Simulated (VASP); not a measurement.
# Mg3ZnS4 (Cmmm) in VASP: relaxation of shape and atoms at fixed volume with PBE

Aim: the relaxation of shape and atoms at fixed volume of Mg3ZnS4 with PBE.

Program: VASP 6.6.1. These are calculated values, not measurements. Logs are shortened: lines on timing, memory, paths and dates and some standing lists are left out, and cuts for length are marked.

**1. The cell of the first run**

The structure is orthorhombic, space group Cmmm (No. 65). The conventional cell has a = 7.270 Å, b = 10.322 Å, c = 3.639 Å, α = 90.00°, β = 90.00°, γ = 90.00°. Within 3.4 Å of Mg (site symmetry 2/m) lie 6 S at 2.57 to 2.58 Å. Within 3.4 Å of Mg (site symmetry mmm) lie 6 S at 2.58 to 2.60 Å. Within 3.4 Å of Zn (site symmetry mmm) lie 6 S at 2.54 to 2.58 Å. Within 3.4 Å of S (site symmetry m2m) lie 5 Mg at 2.57 to 2.58 Å and 1 Zn at 2.58 Å. Within 3.4 Å of S (site symmetry 2mm) lie 2 Zn at 2.54 Å and 4 Mg at 2.58 to 2.60 Å.

**2. Relaxation of shape and atoms at fixed volume, PBE (17.07 Å³/atom)**

The input, INCAR:

```
  ALGO = Normal
  EDIFF = 1E-7
  EDIFFG = -0.01
  ENCUT = 600
  GGA = PE
  IBRION = 2
  ISIF = 4
  ISMEAR = 0
  LASPH = T
  LCHARG = F
  LREAL = F
  LWAVE = F
  NELM = 60
  NSW = 50
  PREC = Accurate
  SIGMA = 0.02
```

The input, KPOINTS:

```
k-points
0
Gamma
  6 6 8
```

The input, POSCAR:

```
Mg3ZnS4
1.0
    3.6351529405     -5.1607920195      0.0000000000
    3.6351529405      5.1607920195      0.0000000000
    0.0000000000      0.0000000000      3.6389501904
Mg Zn S
3 1 4
Direct
    0.0000000000      0.5000000000      0.5000000000
    0.5000000000      0.0000000000      0.5000000000
    0.5000000000      0.5000000000      0.0000000000
    0.0000000000      0.0000000000      0.0000000000
    0.7500790000      0.2499210000      0.0000000000
    0.7562390000      0.7562390000      0.5000000000
    0.2437610000      0.2437610000      0.5000000000
    0.2499210000      0.7500790000      0.0000000000
```

Potentials or basis: VASP PAW PBE potentials, release 64 (Mg, Zn, S).

Command:

```bash
$ cat potpaw_PBE.64/Mg/POTCAR potpaw_PBE.64/Zn/POTCAR potpaw_PBE.64/S/POTCAR > POTCAR
$ mpirun -np 1 vasp_std > vasp.out
```

OUTCAR:

```text
EDIFF = 1E-7
   EDIFFG = -0.01
   ENCUT = 600
   GGA = PE
   IBRION = 2
   ISIF = 4
   ISMEAR = 0
   LASPH = T
   LREAL = F
   NELM = 60
   NSW = 50
   PREC = Accurate

 ion  position               nearest neighbor table
   1  0.000  0.500  0.500-   5 2.57   8 2.57   5 2.57   8 2.57   7 2.58   6 2.58   2 3.64   2 3.64
                             3 3.64   3 3.64   3 3.64   3 3.64
   2  0.500  0.000  0.500-   5 2.57   8 2.57   5 2.57   8 2.57   7 2.58   6 2.58   1 3.64   1 3.64
                             3 3.64   3 3.64   3 3.64   3 3.64
   3  0.500  0.500  0.000-   5 2.58   8 2.58   7 2.60   6 2.60   6 2.60   7 2.60   1 3.64   2 3.64
                             1 3.64   2 3.64   2 3.64   2 3.64   1 3.64   1 3.64
   4  0.000  0.000  0.000-   6 2.54   7 2.54   6 2.54   7 2.54   5 2.58   8 2.58
   5  0.750  0.250  0.000-   1 2.57   2 2.57   1 2.57   2 2.57   4 2.58   3 2.58
   6  0.756  0.756  0.500-   4 2.54   4 2.54   1 2.58   2 2.58   3 2.60   3 2.60
   7  0.244  0.244  0.500-   4 2.54   4 2.54   1 2.58   2 2.58   3 2.60   3 2.60
   8  0.250  0.750  0.000-   1 2.57   2 2.57   1 2.57   2 2.57   4 2.58   3 2.58

  LATTYP: Found a base centered orthorhombic cell.
 ALAT       =     7.2703058810
 B/A-ratio  =     1.4196904790
 C/A-ratio  =     0.5005222958

  Lattice vectors:

 A1 = (   3.6351529405,  -5.1607920195,   0.0000000000)
 A2 = (   3.6351529405,   5.1607920195,   0.0000000000)
 A3 = (   0.0000000000,   0.0000000000,   3.6389501904)

Analysis of symmetry for initial positions (statically):
=====================================================================
 Subroutine PRICEL returns:
 Original cell was already a primitive cell.

 Routine SETGRP: Setting up the symmetry group for a
 base centered orthorhombic supercell.

 Subroutine GETGRP returns: Found  8 space group operations
 (whereof  8 operations were pure point group operations)
 out of a pool of  8 trial point group operations.

The static configuration has the point symmetry D_2h.

Analysis of symmetry for dynamics (positions and initial velocities):
=====================================================================
 Subroutine PRICEL returns:
 Original cell was already a primitive cell.

 Routine SETGRP: Setting up the symmetry group for a
 base centered orthorhombic supercell.

 Subroutine GETGRP returns: Found  8 space group operations
 (whereof  8 operations were pure point group operations)
 out of a pool of  8 trial point group operations.

The dynamic configuration has the point symmetry D_2h.

 Subroutine INISYM returns: Found  8 space group operations
 (whereof  8 operations are pure point group operations),
 and found     1 'primitive' translations
[... 118 lines left out ...]
   NELECT =      42.0000    total number of electrons
   NUPDOWN=      -1.0000    fix difference up-down
   EMIN   =  10.00;   EMAX   =-10.00  energy-range for DOS
   EFERMI =   0.00;   METHOD = LEGACY
   ISMEAR =     0;   SIGMA  =   0.02  broadening in eV -4-tet -1-fermi 0-gaus
   EFERMI_NEDOS =   21; number of points for ismear=-14 and -15
   IALGO  =     38    algorithm
   IMIX   =      4    mixing-type and parameters
     AMIX     =   0.40;   BMIX     =  1.00
     AMIX_MAG =   1.60;   BMIX_MAG =  1.00
  volume/ion in A,a.u.               =      17.07       115.17
  Fermi-wavevector in a.u.,A,eV,Ry     =   1.105120  2.088374 16.616670  1.221291
  Thomas-Fermi vector in A             =   2.241603
   LORBIT       =      0    0 simple, 1 ext, 2 COOP (PROOUT), +10 PAW based schemes
   GGA     = PE    functional components
   LHFCALC =     F    Hartree Fock is set to
   AEXX    =    0.0000 exact exchange contribution
   IVDW    =     0    specifies the selected vdW correction
   LEPSILON=     F    determine dielectric tensor
   LRPA    =     F    only Hartree local field effects (RPA)
 conjugate gradient relaxation of ions
 non-spin polarized calculation
 Gauss-broadening in eV      SIGMA  =   0.02
  energy-cutoff  :      600.00
  volume of cell :      136.54
 maximum number of plane-waves:      4616
   NGX = 25   NGY = 25   NGZ = 15

--------------------------------------- Ionic step        1  -------------------------------------------

 number of electron      42.0000002 magnetization

 Free energy of the ion-electron system (eV)
  ---------------------------------------------------
  ext. energy  EPLUGINS =         0.00000000
  ---------------------------------------------------
  free energy    TOTEN  =       -31.62208653 eV

  energy without entropy =      -31.62208653  energy(sigma->0) =      -31.62208653

------------------------ aborting loop because EDIFF is reached ----------------------------------------

  FORCE on cell =-STRESS in cart. coord.  units (eV):
  Direction    XX          YY          ZZ          XY          YZ          ZX
  --------------------------------------------------------------------------------------
  -------------------------------------------------------------------------------------
  Total        1.9620125      1.9052077      1.9655266      0.0000000      0.0000000      0.0000000
  in kB       23.0232803     22.3567034     23.0645162      0.0000000      0.0000000      0.0000000
  external PRESSURE =      22.8148333 kB  Pullay stress =       0.0000000 kB
[... 197 lines left out ...]
--------------------------------------- Ionic step        6  -------------------------------------------

 number of electron      42.0000002 magnetization

 Free energy of the ion-electron system (eV)
  ---------------------------------------------------
  ext. energy  EPLUGINS =         0.00000000
  ---------------------------------------------------
  free energy    TOTEN  =       -31.62225991 eV

  energy without entropy =      -31.62225991  energy(sigma->0) =      -31.62225991

 E-fermi :   3.9763     XC(G=0): -10.0257

 val. band max:        3.8468571319   @ k =   0.1667   0.1667   0.0000
 cond. band min:       5.1155858938   @ k =   0.5000   0.5000   0.5000
 fundamental gap:      1.2687287620
 Fermi energy:         3.9762993569

 k-point     1 :       0.0000    0.0000    0.0000
  band No.  band energies     occupation
      1      -9.1395      2.00000
      2      -7.7129      2.00000
      3      -7.6717      2.00000
      4      -7.3727      2.00000
      5      -2.2366      2.00000
      6      -2.1742      2.00000
[... 685 lines left out ...]
     25       9.6516      0.00000
     26       9.9658      0.00000

 [... further k-points ...]

------------------------ aborting loop because EDIFF is reached ----------------------------------------

  FORCE on cell =-STRESS in cart. coord.  units (eV):
  Direction    XX          YY          ZZ          XY          YZ          ZX
  --------------------------------------------------------------------------------------
  -------------------------------------------------------------------------------------
  Total        1.9463509      1.9258244      1.9405500     -0.0000000      0.0000000      0.0000000
  in kB       22.8394990     22.5986303     22.7714276     -0.0000000      0.0000000      0.0000000
  external PRESSURE =      22.7365190 kB  Pullay stress =       0.0000000 kB
[... 23 lines left out ...]
  FREE ENERGIE OF THE ION-ELECTRON SYSTEM (eV)
  ---------------------------------------------------
  free  energy   TOTEN  =       -31.6222599134 eV

  energy  without entropy=      -31.6222599134  energy(sigma->0) =      -31.62225991

 reached required accuracy - stopping structural energy minimisation
```

Run time: 6 min. Hardware: 1 thread of Intel Xeon 6975P-C (Granite Rapids), shared host; peak memory 0.47 GiB.

Results:

- Free energy: -31.6223 eV
- Energy gained by relaxing: 0.0 meV/atom
- Ionic steps: 6
- Pressure after relaxing: 2.3 GPa
- Largest force after relaxing: 0.007 eV/Å
- Band gap on the k mesh: 1.27 eV (least direct gap 1.47 eV)

Forces in eV/Å, atoms in the order of the input:
```
Mg   0.000  0.000  0.000
Mg   0.000  0.000  0.000
Mg   0.000  0.000  0.000
Zn   0.000  0.000  0.000
S    0.000 -0.007  0.000
S    0.000  0.000  0.000
S    0.000  0.000  0.000
S    0.000  0.007  0.000
```

The path:
| step | energy change (eV) | largest force (eV/Å) | pressure (GPa) | volume (Å³) |
| --- | --- | --- | --- | --- |
| 1 | 0.0000 | 0.0275 | 2.28 | 136.54 |
| 2 | -0.0001 | 0.0171 | 2.28 | 136.54 |
| 3 | -0.0001 | 0.0152 | 2.28 | 136.54 |
| 4 | -0.0001 | 0.0132 | 2.28 | 136.54 |
| 5 | -0.0001 | 0.0117 | 2.28 | 136.54 |
| 6 | -0.0002 | 0.0074 | 2.27 | 136.54 |

Final structure:
```xyz
8
Lattice="3.6359 -5.1577 0.0000 3.6359 5.1577 0.0000 0.0000 0.0000 3.6403" Properties=species:S:1:pos:R:3 pbc="T T T"
Mg    1.8180    2.5789    1.8202
Mg    1.8180   -2.5789    1.8202
Mg    3.6359    0.0000    3.6403
Zn    0.0000    0.0000    3.6403
S     3.6359   -2.5823    3.6403
S     5.4940    0.0000    1.8202
S     1.7779    0.0000    1.8202
S     3.6359    2.5823    0.0000
```

Levels at points of the mesh, in eV from the valence-band top:
```tsv
k point	band 18	band 19	band 20	band 21	band 22	band 23	band 24	band 25
(0.00, 0.00, 0.00)	-0.20	-0.10	-0.08	-0.07	1.77	3.66	4.39	4.48
(0.50, 0.00, 0.00)	-0.42	-0.40	-0.14	-0.09	3.41	4.21	4.94	4.99
(0.50, 0.50, 0.00)	-1.00	-0.98	-0.71	-0.26	3.74	4.95	5.37	5.56
(0.00, 0.00, 0.50)	-2.44	-2.29	-0.71	-0.24	3.88	5.32	5.41	5.80
(0.50, 0.00, 0.50)	-1.43	-1.37	-1.11	-0.94	2.83	4.06	4.46	4.54
(0.50, 0.50, 0.50)	-0.66	-0.61	-0.20	-0.20	1.27	2.83	4.41	4.49
```

A k mesh can miss the band edges.
